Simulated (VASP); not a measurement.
Runs of VASP 6.6.1 on Fe. The structure is that of space group Fd-3m (No. 227), or close to it. The cells are those of the table. 

```csv
task,cell,k mesh,cutoff (eV),gap on the mesh (eV),pressure (GPa)
single point,"a = 3.602 Å, angles 60.0°, 2 atoms",13 × 13 × 13,520,none,-13.3
single point,"a = 3.422 Å, angles 60.0°, 2 atoms",13 × 13 × 13,520,none,4.8
single point,"a = 3.469 Å, angles 60.0°, 2 atoms",11 × 11 × 11,600,none,-1.4
single point,"a = 3.374 Å, angles 60.0°, 2 atoms",13 × 13 × 13,520,none,(a)
relaxation of cell and atoms,"relaxed from a = 3.556 Å, angles 60.0°, 2 atoms",11 × 11 × 11,600,none,-0.1
```

Alike in all rows: level revPBE; potentials or basis VASP PAW PBE potentials, release 64 (Fe); no spin polarisation; smearing fermi-dirac 0.1 eV.

**Question.** Fill in the values left out.

**Answer.** (a) 12.4.

Caveats: the PAW data sets were made with another functional, which shifts forces and pressure a little; the run has no spin polarisation.

A gap of «none» marks levels without a gap at the run's occupations.

Wall time of the runs with 2 atoms in the input: revPBE single point (4 runs), 17 to 41 s each; revPBE cell relaxation, 97 s. They ran on one MPI rank of AMD EPYC 7R43 (Zen 3) or Intel Xeon Platinum 8559C (Emerald Rapids). The times give a sense of scale, and aren't a controlled comparison. The hosts were shared with other jobs.
